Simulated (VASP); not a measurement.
Here is a VASP 6.6.1 calculation.

INCAR

```
SYSTEM = MoS2
  PREC = Accurate
  ENCUT = 520
  EDIFF = 1E-6
  ISMEAR = -1
  SIGMA = 0.05
  LREAL = .FALSE.
  LASPH = .TRUE.
  NELM = 80
  ALGO = Normal
  ISIF = 2
  LWAVE = .FALSE.
  LCHARG = .TRUE.
  GGA = RP
  IVDW = 13
  LELF = .TRUE.
  LVHAR = .TRUE.
  NBANDS = 35
```

KPOINTS

```
regular mesh
0
G
  10 10 3
  0 0 0
```

File POSCAR:

```
MoS2
1.0
    3.2311530343      0.0000000000      0.0000000000
   -1.6155765171      2.7982606112      0.0000000000
    0.0000000000      0.0000000000     12.5657084235
Mo S
2 4
Direct
    0.6666666667      0.3333333333      0.7500000000
    0.3333333333      0.6666666667      0.2500000000
    0.6666666667      0.3333333333      0.3770000000
    0.3333333333      0.6666666667      0.8770000000
    0.6666666667      0.3333333333      0.1230000000
    0.3333333333      0.6666666667      0.6230000000
```

Potentials or basis: VASP PAW PBE potentials, release 64 (Mo_sv, S).

Launch:

```bash
$ cat potpaw_PBE.64/Mo_sv/POTCAR potpaw_PBE.64/S/POTCAR > POTCAR
$ mpirun -np 1 vasp_std > vasp.out
```

Q: What does it give for the pressure?

A: -10.7 GPa.

Q: What does it give for the largest force?

A: 0.919 eV/Å.

Q: Predict the dispersion energy per atom.

A: -0.821 eV.

Q: Predict the band gap on the k mesh.

A: 1.03 eV (least direct gap 1.73 eV).

Forces on the atoms (eV/Å):
```
Mo   0.000  0.000  0.000
Mo   0.000  0.000  0.000
S    0.000  0.000 -0.919
S    0.000  0.000 -0.919
S    0.000  0.000  0.919
S    0.000  0.000  0.919
```

Caveat: the cell stands under tension; the PAW data sets were made with another functional, which shifts forces and pressure a little. A k mesh can miss the band edges.

Run time: the RPBE+D4 single point behind this (6 atoms in its input) took 67 s on one MPI rank of AMD EPYC 9R45 (Zen 5). The host was shared with other jobs.
